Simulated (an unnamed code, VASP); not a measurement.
One calculation of La3YO2, two programs

Contents of INCAR:

```
PREC     = Accurate       # precision mode
ENCUT    = 600            # plane-wave cutoff, eV
EDIFF    = 1E-6           # SCF threshold, eV
ISMEAR   = 0              # smearing method
SIGMA    = 0.1            # smearing width, eV
LREAL    = False          # projectors in reciprocal space
LASPH    = True           # aspherical terms in the spheres
NELM     = 60             # most SCF steps
ALGO     = Normal         # electronic algorithm
ISIF     = 3              # what is computed and relaxed
LWAVE    = False          # write WAVECAR
LCHARG   = False          # write CHGCAR
GGA      = PE             # functional
IBRION   = 2              # ionic algorithm
NSW      = 100            # ionic steps
EDIFFG   = -0.01          # ionic threshold
```

Contents of KPOINTS:

```
regular mesh
0
Gamma
  6 6 6
```

The input POSCAR:

```
La3YO2
1.0
    3.8948999583      2.2487215394      3.1335367650
   -3.8948999583      2.2487215394      3.1335367650
    0.0000000000     -4.4974430788      3.1335367650
La Y O
3 1 2
Direct
    0.0000000000      0.0000000000      0.5000000000
    0.5000000000      0.0000000000      0.0000000000
    0.0000000000      0.5000000000      0.0000000000
    0.5000000000      0.5000000000      0.5000000000
    0.7372975157      0.7372975157      0.7372975157
    0.2627024843      0.2627024843      0.2627024843
```

Input for the unnamed code:

```yaml
crystal:
  lattice:
    - [3.8948999583, 2.2487215394, 3.133536765]
    - [-3.8948999583, 2.2487215394, 3.133536765]
    - [0.0, -4.4974430788, 3.133536765]
  atoms:
    - { symbol: La, position: [0.0, 0.0, 0.5] }
    - { symbol: La, position: [0.5, 0.0, 0.0] }
    - { symbol: La, position: [0.0, 0.5, 0.0] }
    - { symbol: "Y", position: [0.5, 0.5, 0.5] }
    - { symbol: O, position: [0.7372975157, 0.7372975157, 0.7372975157] }
    - { symbol: O, position: [0.2627024843, 0.2627024843, 0.2627024843] }
basis:
  ecutwfc: 420
kpoints:
  mp_grid: { grid: [6, 6, 6] }
hamiltonian:
  xc: pbe
scf:
  occupations: { method: gaussian, width: 0.1 }
output:
  forces: true
  stress: true
  eigenvalues: true
relax:
  adjacent_minimum: "off"
  f_tol: 0.01
  max_steps: 80
  cell: { stress_tol: 0.05 }
```

Alike in both runs: task relaxation of cell and atoms; functional PBE; k mesh 6 × 6 × 6; occupations gaussian, width 0.1 eV; no spin polarisation.

|  | VASP | unnamed code |
| --- | --- | --- |
| version | VASP 6.6.1 | unnamed code |
| potentials or method | VASP PAW PBE potentials, release 64 (La, Y_sv, O) | scalar-relativistic, plane waves, PAW |
| plane-wave cutoff (eV) | 600 | 420 |
| valence electrons in the cell | 56 | 56 |

VASP gave:

```
gap on the k mesh at the Fermi level, each at its own relaxed structure (eV)  : none
relaxed volume (Å³/atom)                                                      : 27.36
relaxed length of the cell vector where the two differ most in proportion (Å) : 5.477
```

What did the unnamed code give for the same quantities?

gap on the k mesh at the Fermi level, each at its own relaxed structure (eV): none; relaxed volume (Å³/atom): 27.41; relaxed length of the cell vector where the two differ most in proportion (Å): 5.480.

A gap of «none» marks a metal or a gap that the smearing closes.

Neither program's run includes spin-orbit coupling.

Time and hardware:

|  | unnamed code | VASP |
| --- | --- | --- |
| wall time | 39 s | not given |
| run on | 1 thread | 1 core |
| processor | Intel Xeon Platinum 8488C (Sapphire Rapids) | Intel Xeon Platinum 8488C (Sapphire Rapids) |
| launch command | `dft run input.yaml --threads 1 --pin off --max-ram 2560MiB --backend cpu --events-out ev --progress --plain --runs-dir out` | `mpirun -np 1 vasp_std > vasp.out` |

Each run was timed once on a host shared with other jobs, which can slow it. The unnamed code's time covers its whole relaxation, of 4 steps. The unnamed code was a development build.
